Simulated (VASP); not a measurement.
Input of a VASP 6.6.1 run:

POSCAR

```
LiNbO3
1.0
    2.5687332939      1.4830588570      4.6281637797
   -2.5687332939      1.4830588570      4.6281637797
    0.0000000000     -2.9661177190      4.6281637781
Li Nb O
2 2 6
Direct
    0.2820583169      0.2820583169      0.2820583169
    0.7820583169      0.7820583169      0.7820583169
    0.0002089746      0.0002089746      0.0002089746
    0.5002089746      0.5002089746      0.5002089746
    0.1078786715      0.3620505790      0.7196184580
    0.7196184580      0.1078786715      0.3620505790
    0.3620505790      0.7196184580      0.1078786715
    0.2196184580      0.8620505790      0.6078786715
    0.8620505790      0.6078786715      0.2196184580
    0.6078786715      0.2196184580      0.8620505790
```

The input INCAR.step1:

```
ALGO = Normal
EDIFF = 1E-4
ENCUT = 520
GGA = PE
ISMEAR = -1
LASPH = True
LCHARG = False
LREAL = False
LWAVE = True
NBANDS = 45
NELM = 80
PREC = Accurate
SIGMA = 0.02
```

Contents of INCAR.step2:

```
ALGO = Normal
EDIFF = 1E-6
ENCUT = 520
ISIF = 2
ISMEAR = -1
ISTART = 1
LASPH = True
LCHARG = True
LELF = True
LMIXTAU = True
LREAL = False
LVHAR = True
LWAVE = False
METAGGA = R2SCAN
NBANDS = 45
NELM = 80
PREC = Accurate
SIGMA = 0.02
```

Contents of KPOINTS:

```
k-points
0
Gamma
  6 6 6
```

Potentials or basis: VASP PAW PBE potentials, release 64 (Li_sv, Nb_sv, O).

Run with:

```bash
$ cat potpaw_PBE.64/Li_sv/POTCAR potpaw_PBE.64/Nb_sv/POTCAR potpaw_PBE.64/O/POTCAR > POTCAR
$ cp INCAR.step1 INCAR
$ mpirun -np 1 vasp_std > vasp.out
$ cp INCAR.step2 INCAR
$ mpirun -np 1 vasp_std > vasp.out
```

Question: Estimate the largest force.

Answer: 0.032 eV/Å.

Question: Predict the band gap on the k mesh.

Answer: 4.03 eV (least direct gap 4.07 eV).

Forces on the atoms (eV/Å):
```
Li   0.000  0.000 -0.024
Li   0.000  0.000 -0.024
Nb   0.000  0.000 -0.032
Nb   0.000  0.000 -0.032
O   -0.006  0.018  0.019
O   -0.013 -0.014  0.019
O    0.018 -0.004  0.019
O   -0.018 -0.004  0.019
O    0.006  0.018  0.019
O    0.013 -0.014  0.019
```

Caveat: the PAW data sets were made with another functional, which shifts forces and pressure a little. A k mesh can miss the band edges.

Cost: the r2SCAN single point behind this (10 atoms in its input) took 24 min of wall time on one MPI rank of Intel Xeon 8259CL. The host was shared with other jobs.
